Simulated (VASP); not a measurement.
A run of VASP 6.6.1 is set up as follows.

File INCAR:

```
SYSTEM = SrGaGe
  PREC = Accurate
  ENCUT = 500
  EDIFF = 1E-6
  ISMEAR = 0
  SIGMA = 0.1
  LREAL = .FALSE.
  LASPH = .TRUE.
  NELM = 120
  ALGO = Normal
  ISIF = 2
  LWAVE = .FALSE.
  LCHARG = .TRUE.
  GGA = PS
  LELF = .TRUE.
  LVHAR = .TRUE.
  NBANDS = 26
  GGA_COMPAT = .FALSE.
```

Contents of KPOINTS:

```
Automatic mesh
0
G
  8 8 7
  0 0 0
```

POSCAR

```
SrGaGe
1.0
    4.2694062071      0.0000000000      0.0000000000
   -2.1347031036      3.6974142344      0.0000000000
    0.0000000000      0.0000000000      4.7116895000
Sr Ga Ge
1 1 1
Direct
    0.0000000000      0.0000000000      0.0000000000
    0.2133333333      0.6066666667      0.5000000000
    0.7866666667      0.3933333333      0.5000000000
```

Potentials or basis: VASP PAW PBE potentials, release 64 (Sr_sv, Ga_d, Ge_d).

Command:

```console
$ cat potpaw_PBE.64/Sr_sv/POTCAR potpaw_PBE.64/Ga_d/POTCAR potpaw_PBE.64/Ge_d/POTCAR > POTCAR
$ mpirun -np 1 vasp_std > vasp.out
```

Problem. Estimate the largest force.

Solution. 36.788 eV/Å.

Problem. Estimate the pressure.

Solution. 39.4 GPa.

Stress tensor (GPa, compression positive):
```
90.43 51.73  0.00
51.73 30.70  0.00
 0.00  0.00 -2.91
```

Caveat: atoms lie so close that the PAW spheres overlap strongly, which falsifies energies and pressures; the stress differs along the axes, from -3 to 90 GPa; the PAW data sets were made with another functional, which shifts forces and pressure a little.

Cost: the PBEsol single point behind this (3 atoms in its input) took 3.3 min of wall time on one MPI rank of Intel Xeon 8481C. The host was shared with other jobs.
